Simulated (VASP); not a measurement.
Set up this calculation in VASP 6.6.1, as the native input.

| Item | Value |
| --- | --- |
| Task | relaxation of shape and atoms at fixed volume |
| Functional | PBE |
| Potentials or basis | VASP PAW PBE potentials, release 64 (Fe, Ge_d) |
| Cutoff | 600 eV |
| k mesh | 10 × 10 × 10 |
| Occupations | gaussian, width 0.05 eV |
| Spin | no spin polarisation |
| Dipole correction | no |
| Further INCAR settings | ALGO = Normal; EDIFF = 1e-07; IBRION = 2; EDIFFG = -0.01; NSW = 60; ISIF = 4 |

The structure of FeGe lies in POSCAR:

```
FeGe
1.0
    4.9603830343      0.0000000000      0.0000000000
   -2.4801915171      4.2958177202      0.0000000000
    0.0000000000      0.0000000000      3.8895623351
Fe Ge
3 3
Direct
    0.5000000000      0.0000000000      0.0000000000
    0.5000000000      0.5000000000      0.0000000000
    0.0000000000      0.5000000000      0.0000000000
    0.0000000000      0.0000000000      0.0000000000
    0.3333333333      0.6666666667      0.5000000000
    0.6666666667      0.3333333333      0.5000000000
```

These files were run (other wordings do the same):

INCAR

```
ALGO = Normal
EDIFF = 1E-7
EDIFFG = -0.01
ENCUT = 600
GGA = PE
IBRION = 2
ISIF = 4
ISMEAR = 0
LASPH = True
LCHARG = False
LREAL = False
LWAVE = False
NELM = 60
NSW = 60
PREC = Accurate
SIGMA = 0.05
```

KPOINTS

```
k-points
0
Gamma
  10 10 10
```

Potentials or basis: VASP PAW PBE potentials, release 64 (Fe, Ge_d).

Launch:

```console
$ cat potpaw_PBE.64/Fe/POTCAR potpaw_PBE.64/Ge_d/POTCAR > POTCAR
$ mpirun -np 1 vasp_std > vasp.out
```

It gave:

```
Pressure after relaxing : 3.6 GPa
Band gap on the k mesh  : zero (bands 33 and 34 overlap by 0.53 eV)
```

Caveat: the run has no spin polarisation.

It took 7.9 min on 1 thread of Intel(R) Xeon(R) Platinum 8375C CPU @ 2.90GHz (Ice Lake), with other jobs on the host, peak memory 0.4 GiB.
